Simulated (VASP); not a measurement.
## AgI: single point with PBEsol

Crystal: AgI.

```
I Ag
1.0
     4.62040    0.00000    0.00000
    -2.31020    4.00138    0.00000
     0.00000    0.00000    7.56980
I Ag
2 2
Cartesian
  0.0000 2.6676 3.7849
  2.3102 1.3338 0.0000
  0.0000 2.6676 0.9841
  2.3102 1.3338 4.7690
```

| Property | Result |
| --- | --- |
| Program | VASP 6.6.1 |
| Task | single point |
| Functional | PBEsol |
| Potentials or basis | VASP PAW PBE potentials, release 64 (I, Ag) |
| Cutoff | 500 eV |
| k mesh | 7 × 7 × 4 |
| Occupations | fermi-dirac, width 0.05 eV |
| Spin | no spin polarisation |

The pressure is -1.3 GPa, the largest force is 0.072 eV/Å and the band gap on the k mesh is 1.24 eV.

Forces on the atoms (eV/Å):
```
I    0.000  0.000  0.072
I    0.000  0.000  0.072
Ag   0.000  0.000 -0.072
Ag   0.000  0.000 -0.072
```

Stress tensor (GPa, compression positive):
```
-1.43  0.00  0.00
 0.00 -1.43  0.00
 0.00  0.00 -1.06
```

Levels at points of the mesh, in eV from the valence-band top:
| k point | band 16 | band 17 | band 18 | band 19 | band 20 | band 21 |
| --- | --- | --- | --- | --- | --- | --- |
| (0.00, 0.00, 0.00) | -0.03 | 0.00 | 0.00 | 1.24 | 2.60 | 5.72 |
| (0.00, 0.00, 0.50) | -0.37 | -0.37 | -0.37 | 2.58 | 2.58 | 5.56 |

Wall time 79 s on 1 thread of Intel Xeon 8259CL (shared host), peak memory 0.29 GiB.

Caveat: the PAW data sets were made with another functional, which shifts forces and pressure a little; spin-orbit coupling is left out, which moves the levels of the heavy elements.
